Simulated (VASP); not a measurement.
Write the native input for VASP 6.6.1 that does the following.

```
Task                   : single point
Functional             : PBE
Potentials or basis    : VASP PAW PBE potentials, release 64 (Hg, Te)
Cutoff                 : 520 eV
k mesh                 : 14 × 14 × 14
Occupations            : gaussian, width 0.15 eV
Spin                   : no spin polarisation
Dipole correction      : no
Further INCAR settings : ALGO = Normal; EDIFF = 1e-06; NBANDS = 16
```

The structure of HgTe lies in POSCAR:

```
HgTe
1.0
    1.7056624303      4.2641560758      4.2641560758
    4.2641560758      1.7056624303      4.2641560758
    4.2641560758      4.2641560758      1.7056624303
Hg Te
1 1
Direct
    0.0000000000      0.0000000000      0.0000000000
    0.7500000000      0.7500000000      0.7500000000
```

This cell differs from its parent crystal: ratio of the length along [111] to the lengths across it x 2.0, volume and fractional coordinates fixed.

One way to write it, as run:

INCAR

```
PREC     = Accurate       # precision mode
ENCUT    = 520            # plane-wave cutoff, eV
EDIFF    = 1E-6           # SCF threshold, eV
ISMEAR   = 0              # smearing method
SIGMA    = 0.15           # smearing width, eV
LREAL    = False          # projectors in reciprocal space
LASPH    = True           # aspherical terms in the spheres
NELM     = 100            # most SCF steps
ALGO     = Normal         # electronic algorithm
ISIF     = 2              # what is computed and relaxed
LWAVE    = False          # write WAVECAR
LCHARG   = False          # write CHGCAR
GGA      = PE             # functional
NBANDS   = 16             # bands
```

KPOINTS

```
regular mesh
0
Gamma
  14 14 14
```

Potentials or basis: VASP PAW PBE potentials, release 64 (Hg, Te).

Command:

```bash
$ cat potpaw_PBE.64/Hg/POTCAR potpaw_PBE.64/Te/POTCAR > POTCAR
$ mpirun -np 1 vasp_std > vasp.out
```

Results of the run:

```yaml
Pressure: 19.9 GPa
Largest_force: 4.073 eV/Å
Band_gap_on_the_k_mesh: zero (band 9 reaches 4.90 eV, above the bottom of band 10 at 3.17 eV)
```

Caveat: spin-orbit coupling is left out, which moves the levels of the heavy elements; forces of over 1 eV/Å act on the atoms, so gaps and moduli don't describe the material at rest.

Run time: 7.4 min on 1 thread of Intel(R) Xeon(R) Platinum 8488C (Sapphire Rapids), with other jobs on the host, peak memory 0.55 GiB.
